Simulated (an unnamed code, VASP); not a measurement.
## Te2HPt in VASP and in the unnamed code

File INCAR:

```
SYSTEM = Te2HPt
ALGO = Normal
DIPOL = 0.5 0.5 0.321
EDIFF = 1E-6
ENCUT = 400
GGA = PE
GGA_COMPAT = .False.
IDIPOL = 3
ISIF = 2
ISMEAR = 0
ISPIN = 2
IVDW = 12
LASPH = .True.
LCHARG = .False.
LDIPOL = .True.
LMAXMIX = 4
LORBIT = 11
LREAL = .False.
LWAVE = .False.
MAGMOM = 0 0 0 1
NBANDS = 24
NELM = 200
NELMDL = -8
PREC = Accurate
SIGMA = 0.05
```

Contents of KPOINTS:

```
k-points
0
Gamma
  9 9 1
  0 0 0
```

POSCAR

```
Te2HPt
1.0
    3.9734936749      0.0000000000      0.0000000000
   -1.9867468374      3.4411464642      0.0000000000
    0.0000000000      0.0000000000     19.9167329162
Te Pt H
2 1 1
Direct
    0.6666666667      0.3333333333      0.2008361520
    0.3333333333      0.6666666667      0.3422616021
    0.0000000000      0.0000000000      0.2715488771
    1.0000000000      1.0000000000      0.4677841971
```

Input for the unnamed code:

```yaml
crystal:
  lattice:
    - [3.9734936749, 0.0, 0.0]
    - [-1.9867468374, 3.4411464642, 0.0]
    - [0.0, 0.0, 19.9167329162]
  atoms:
    - { symbol: Te, position: [0.6666666667, 0.3333333333, 0.200836152] }
    - { symbol: Pt, position: [0.0, 0.0, 0.2715488771] }
    - { symbol: Te, position: [0.3333333333, 0.6666666667, 0.3422616021] }
    - { symbol: H, position: [1.0, 1.0, 0.4677841971], spin: 1.0 }
basis:
  ecutwfc: 420
kpoints:
  mp_grid: { grid: [9, 9, 1] }
hamiltonian:
  xc: pbe
  pseudopotentials: { kind: paw, paw: { folder: soft_1 } }
  dispersion: d3bj
scf:
  occupations: { method: gaussian, width: 0.05 }
output:
  forces: true
  eigenvalues: true
  populations: true
magnetization:
  spin_polarized: true
efield:
  axis: 3
  dipole_correction: true
  ramp_width: 0.04
```

Alike in both runs: task single point; functional PBE; dispersion D3(BJ); k mesh 9 × 9 × 1; occupations gaussian, width 0.05 eV; collinear spin.

|  | VASP | unnamed code |
| --- | --- | --- |
| version | VASP 6.6.1 | unnamed code |
| potentials or method | VASP PAW PBE potentials, release 64 (Te, Pt, H) | scalar-relativistic, plane waves, PAW |
| plane-wave cutoff (eV) | 400 | 420 |
| valence electrons in the cell | 23 | 51 |

```csv
,VASP,unnamed code,unnamed code less VASP
gap on the k mesh at the Fermi level (eV),0.62,0.50,-0.117
least direct gap on the mesh (eV),1.00,0.88,-0.124
rms of the force components (eV/Å),0.015,0.035,+0.0195
net moment per atom (μB),0.25,0.25,0.000
size of the moment on the site where the two differ most (μB),0.38,0.87,+0.491
```

Site moments also hang on the region over which each program counts them. VASP's potentials hold 23 valence electrons a cell and the unnamed code's 51, so a difference there can come from the potentials and not from the codes. The unnamed code's warnings: stability check not made.

Neither program's run includes spin-orbit coupling.

Time and hardware:

- unnamed code: 35 s of wall time on 1 thread of an Intel Xeon Platinum 8259CL (Skylake/Cascade Lake), started by `dft run input.yaml --threads 1 --pin off --max-ram 3072MiB --backend cpu --events-out ev --progress --plain --runs-dir out`.

Each time is that of a single run on a host shared with other jobs, which can slow it. A time includes anything else that the run computed. The unnamed code was a development build. These times show the scale of the cost.
